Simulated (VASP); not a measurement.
Crystal: K2SiB2.

```
K Si B
1.0
     1.96841   -7.23770    0.00000
     1.96841    7.23770    0.00000
     0.00000    0.00000    3.81625
K Si B
2 1 2
Direct
  0.36344 0.63656 0.50000
  0.63656 0.36344 0.50000
  0.00000 0.00000 0.00000
  0.20109 0.79891 0.00000
  0.79891 0.20109 0.00000
```

The cell was generated, and may not be a known phase.

| Quantity | Value |
| --- | --- |
| Program | VASP 6.6.1 |
| Task | relaxation of cell and atoms |
| Functional | PBE |
| Potentials or basis | VASP PAW PBE potentials, release 64 (K_sv, Si, B_h) |
| Cutoff | 1230 eV |
| k mesh | 4 × 4 × 4 |
| Occupations | gaussian, width 0.1 eV |
| Spin | no spin polarisation |

At the start: pressure -1.5 GPa; volume 21.75 Å³/atom.

Q: How do energy, volume and symmetry change on relaxing?

A: Over 24 steps the energy falls by 983.9 meV/atom and the volume is 20.28 Å³/atom (-6.7 %); space group Cmmm (No. 65, to 0.1 Å) before and after.

The path:
```csv
step,energy change (eV),largest force (eV/Å),pressure (GPa),volume (Å³)
1,0.0000,1.9569,-1.53,108.74
2,-0.7723,1.5047,-1.84,105.29
3,-2.3990,1.2319,0.11,92.85
4,-2.8389,1.1228,0.19,91.62
5,-3.7107,1.4423,2.58,87.04
6,-3.7170,2.0907,4.84,84.92
7,-3.7441,1.7420,3.87,85.74
8,-4.0624,1.2909,2.72,87.24
9,-4.6319,0.6044,0.85,91.53
10,-3.9104,1.4595,0.30,98.87
11,-4.6962,0.4380,0.27,93.37
12,-4.7711,0.4049,0.09,94.00
13,-4.8298,0.4905,-0.11,95.39
14,-4.8305,0.4443,-0.10,95.28
15,-4.8556,0.3569,0.20,95.24
16,-4.8835,0.0848,1.02,95.10
17,-4.9021,0.0250,0.54,97.28
18,-4.9070,0.0962,0.16,99.32
19,-4.9131,0.0487,-0.01,100.17
20,-4.9170,0.1049,-0.29,101.74
21,-4.9171,0.0767,-0.24,101.46
22,-4.9188,0.0374,0.23,100.98
23,-4.9189,0.0443,0.14,101.07
24,-4.9193,0.0285,0.01,101.42
```

Final structure:
```
K Si B
1.0
     1.55888   -6.22461    0.00000
     1.55888    6.22461    0.00000
     0.00000    0.00000    5.22620
K Si B
2 1 2
Direct
  0.37184 0.62816 0.50000
  0.62816 0.37184 0.50000
  0.00000 0.00000 0.00000
  0.23678 0.76322 0.00000
  0.76322 0.23678 0.00000
```

Caveat: the k points lie up to 0.52 Å⁻¹ apart in the final cell; a cell axis changed by over 15 % at a fixed basis, so the end point is rough.

Timing: the PBE cell relaxation behind this (5 atoms in its input) needed 59 min (wall time) on one MPI rank of Intel Xeon Platinum 8488C (Sapphire Rapids). Launch command: `mpirun -np 1 vasp_std > vasp.out`. The host was shared, so the time is rough.
